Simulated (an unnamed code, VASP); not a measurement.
**Two plane-wave programs on HfO2**

```
CELL_PARAMETERS angstrom
5.27166 0.00000 0.00000
0.00000 5.00476 0.00000
0.00000 0.00000 5.03269
ATOMIC_POSITIONS crystal
Hf 0.96699 0.73252 0.74144
Hf 0.53301 0.73252 0.24144
Hf 0.46699 0.26748 0.74144
Hf 0.03301 0.26748 0.24144
O 0.63213 0.92865 0.87927
O 0.86787 0.92865 0.37927
O 0.23395 0.53988 0.49229
O 0.26605 0.53988 0.99229
O 0.76605 0.46012 0.99229
O 0.73395 0.46012 0.49229
O 0.13213 0.07135 0.87927
O 0.36787 0.07135 0.37927
```

Alike in both runs: task relaxation of the atoms; functional PBE; k mesh 4 × 5 × 4; occupations fermi-dirac, width 0.05 eV; no spin polarisation.

```csv
,VASP,unnamed code
version,VASP 6.6.1,unnamed code
potentials or method,"VASP PAW PBE potentials, release 64 (Hf_pv, O)",unnamed-code PAW
plane-wave cutoff (eV),520,420
valence electrons in the cell,88,152
```

```tsv
	VASP	unnamed code	unnamed code less VASP
gap on the k mesh at the Fermi level, each at its own relaxed structure (eV)	4.46	4.51	+0.044
```

VASP's potentials hold 88 valence electrons a cell and the unnamed code's 152, so a difference there can come from the potentials and not from the codes.

Spin-orbit coupling is off throughout. Noted on the unnamed code's run: odd divisions of the mesh miss points on the zone boundary, where band edges often lie, so the gap on the mesh can be too wide.

Run times:

- unnamed code: 62 s of wall time on 4 threads of an Arm Neoverse V2, started by `dft run input.yaml --threads 4 --pin off --max-ram 11264MiB --backend cpu --events-out ev --progress --plain --runs-dir out`.

Each run was timed once on a shared host, so it is rough. The unnamed code's time covers its whole relaxation, of 7 steps. The unnamed code was a development build.
